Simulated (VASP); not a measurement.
Wanted: the native input for a VASP 6.6.1 run.

```
Task                   : single point
Functional             : LDA
Potentials or basis    : VASP PAW LDA potentials, release 64 (Ni)
Cutoff                 : 520 eV
k mesh                 : 17 × 17 × 17
Occupations            : fermi-dirac, width 0.05 eV
Spin                   : no spin polarisation
Dipole correction      : no
Further INCAR settings : ALGO = Normal; EDIFF = 1e-07; NBANDS = 11
```

The structure of Ni lies in POSCAR:

```
Ni
1.0
   -1.2286065031      1.2286065031      1.2286065031
    1.2286065031     -1.2286065031      1.2286065031
    1.2286065031      1.2286065031     -1.2286065031
Ni
1
Direct
    0.0000000000      0.0000000000      0.0000000000
```

This isn't the form of Ni at room conditions, which is fcc.

These files were run (other wordings do the same):

INCAR

```
PREC     = Accurate       # precision mode
ENCUT    = 520            # plane-wave cutoff, eV
EDIFF    = 1E-7           # SCF threshold, eV
ISMEAR   = -1             # smearing method
SIGMA    = 0.05           # smearing width, eV
LREAL    = F              # projectors in reciprocal space
LASPH    = T              # aspherical terms in the spheres
NELM     = 80             # most SCF steps
ALGO     = Normal         # electronic algorithm
ISIF     = 2              # what is computed and relaxed
LWAVE    = F              # write WAVECAR
LCHARG   = F              # write CHGCAR
GGA      = CA             # functional
NBANDS   = 11             # bands
```

KPOINTS

```
regular mesh
0
Gamma
  17 17 17
```

Potentials or basis: VASP PAW LDA potentials, release 64 (Ni).

Launch:

```bash
$ cat potpaw_LDA.64/Ni/POTCAR > POTCAR
$ mpirun -np 1 vasp_std > vasp.out
```

Results of the run:

The pressure is 157.7 GPa and the band gap on the k mesh is zero (bands 5 and 6 overlap by 1.80 eV).

Caveat: the cell stands under pressure; the run has no spin polarisation.

Wall time 12 s on 1 thread of Intel Xeon 8259CL, on a shared host, peak memory 0.12 GiB.
